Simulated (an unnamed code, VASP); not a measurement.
One calculation of Ge, two programs

```
Ge
1.0
     0.00000    2.82877    2.97021
     2.82877    0.00000    2.97021
     2.82877    2.82877    0.00000
Ge
2
Direct
  0.50000 0.50000 0.50000
  0.75000 0.75000 0.75000
```

Change from the starting cell: strain +0.000 along x and y, +0.050 along z, atoms carried along.

Alike in both runs: task single point; functional r2SCAN; k mesh 10 × 10 × 10; occupations gaussian, width 0.05 eV; no spin polarisation.

|  | VASP | unnamed code |
| --- | --- | --- |
| version | VASP 6.6.1 | unnamed code |
| potentials or method | VASP PAW PBE potentials, release 64 (Ge_d) | scalar-relativistic, plane waves, PAW |
| plane-wave cutoff (eV) | 520 | 500 |
| valence electrons in the cell | 28 | 28 |

```tsv
	VASP	unnamed code	unnamed code less VASP
gap on the k mesh at the Fermi level (eV)	none	none	-
pressure (GPa)	-2.5	-2.5	-0.04
traceless stress, the component that is largest in VASP (GPa)	-2.75	-2.77	-0.029
```

VASP's potentials were made for PBE, not for r2SCAN. A gap of «none» marks a metal or a gap that the smearing closes.

Cost of the runs:

- unnamed code: 4.8 s of wall time on 1 thread of an Intel Xeon 6975P-C (Granite Rapids), started by `dft run input.yaml --threads 1 --pin off --max-ram 2560MiB --backend cpu --events-out ev --progress --plain --runs-dir out`.

Each run was timed once on a shared host, so it is rough. A run may also have computed things that aren't shown. The unnamed code was a development build. These times show the scale of the cost.
